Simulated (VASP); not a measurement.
Write the native input for VASP 6.6.1 that does the following.

```
Task                   : single point
Functional             : LDA
Potentials or basis    : VASP PAW LDA potentials, release 64 (Hf_pv, N)
Cutoff                 : 520 eV
k mesh                 : 16 × 16 × 16
Occupations            : gaussian, width 0.15 eV
Spin                   : no spin polarisation
Dipole correction      : no
Further INCAR settings : ALGO = Normal; EDIFF = 1e-06; NBANDS = 14
```

The structure of HfN lies in POSCAR:

```
HfN
1.0
    0.0000000000      2.4548220000      2.4548220000
    2.4548220000      0.0000000000      2.4548220000
    2.4548220000      2.4548220000      0.0000000000
Hf N
1 1
Direct
    0.0000000000      0.0000000000      0.0000000000
    0.8293767189      0.7235410937      0.7235410937
```

This cell differs from its parent crystal: all N atoms moved -0.225 Å, as atom 2 towards its neighbour atom 1 (Hf) at 2.126 Å.

One way to write it, as run:

INCAR

```
SYSTEM = HfN
PREC = Accurate
ENCUT = 520
EDIFF = 1E-6
ISMEAR = 0
SIGMA = 0.15
LREAL = .False.
LASPH = .True.
NELM = 60
ALGO = Normal
ISIF = 2
LWAVE = .False.
LCHARG = .False.
NBANDS = 14
```

KPOINTS

```
Automatic mesh
0
Gamma
  16 16 16
  0 0 0
```

Potentials or basis: VASP PAW LDA potentials, release 64 (Hf_pv, N).

Run with:

```bash
$ cat potpaw_LDA.64/Hf_pv/POTCAR potpaw_LDA.64/N/POTCAR > POTCAR
$ mpirun -np 1 vasp_std > vasp.out
```

Results of the run:

The pressure is -6.0 GPa and the largest force is 1.746 eV/Å. The band gap on the k mesh is zero (an odd number of electrons rules out a gap without spin polarisation).

Caveat: the cell differs from its parent crystal (all N atoms moved -0.225 Å, as atom 2 towards its neighbour atom 1 (Hf) at 2.126 Å); the cell stands under tension; spin-orbit coupling is left out, which moves the levels of the heavy elements; an odd number of electrons without spin polarisation forces a metal; a magnetic or distorted state may lie lower.

It took 2.5 min on 1 thread of Intel(R) Xeon(R) Platinum 8259CL CPU @ 2.50GHz (Skylake/Cascade Lake), with other jobs on the host, peak memory 0.29 GiB.
